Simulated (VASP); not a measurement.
Wanted: the native input for a VASP 6.6.1 run.

| Quantity | Value |
| --- | --- |
| Task | relaxation of cell and atoms |
| Functional | LDA |
| Potentials or basis | VASP PAW LDA potentials, release 64 (Zr_sv, H) |
| Cutoff | 500 eV |
| k mesh | 9 × 9 × 9 |
| Occupations | fermi-dirac, width 0.1 eV |
| Spin | no spin polarisation |
| Target pressure | 40 GPa |
| Dipole correction | no |
| Further INCAR settings | ALGO = Normal; EDIFF = 1e-07; IBRION = 2; EDIFFG = -0.01; NSW = 100; ISIF = 3 |

The structure of ZrH2 lies in POSCAR:

```
ZrH2
1.0
    0.0000000000      2.4092250000      2.4092250000
    2.4092250000      0.0000000000      2.4092250000
    2.4092250000      2.4092250000      0.0000000000
Zr H
1 2
Direct
    0.0000000000      0.0000000000      0.0000000000
    0.7500000000      0.7500000000      0.7500000000
    0.2500000000      0.2500000000      0.2500000000
```

The input as run:

INCAR

```
SYSTEM = ZrH2
PREC = Accurate
ENCUT = 500
EDIFF = 1E-7
ISMEAR = -1
SIGMA = 0.1
LREAL = .FALSE.
LASPH = .TRUE.
NELM = 120
ALGO = Normal
ISIF = 3
LWAVE = .FALSE.
LCHARG = .FALSE.
GGA = CA
IBRION = 2
NSW = 100
EDIFFG = -0.01
PSTRESS = 400.0
GGA_COMPAT = .FALSE.
NELMIN = 4
```

KPOINTS

```
regular mesh
0
G
  9 9 9
  0 0 0
```

Potentials or basis: VASP PAW LDA potentials, release 64 (Zr_sv, H).

Launch:

```bash
$ cat potpaw_LDA.64/Zr_sv/POTCAR potpaw_LDA.64/H/POTCAR > POTCAR
$ mpirun -np 1 vasp_std > vasp.out
```

It gave:

* Relaxed volume: 7.36 Å³/atom
* Relaxed cell: a = 3.149 Å, b = 3.149 Å, c = 3.149 Å, α = 60.00°, β = 60.00°, γ = 60.00°
* Space group after relaxing (to 0.1 Å): Fm-3m (No. 225)
* Energy change on relaxing (the run minimises the enthalpy): +151.4 meV/atom
* Ionic steps: 7
* Pressure after relaxing: 40.0 GPa
* Band gap on the k mesh: zero (bands 7 and 8 overlap by 0.59 eV)

Caveat: the cell is relaxed towards a set pressure, so the run minimises the enthalpy, not the energy; the volume moved by over 15 % at a fixed basis, so the end points are rough.

Run time: 48 s on 1 thread of Intel(R) Xeon(R) Platinum 8559C (Emerald Rapids), on a shared host, peak memory 0.16 GiB.
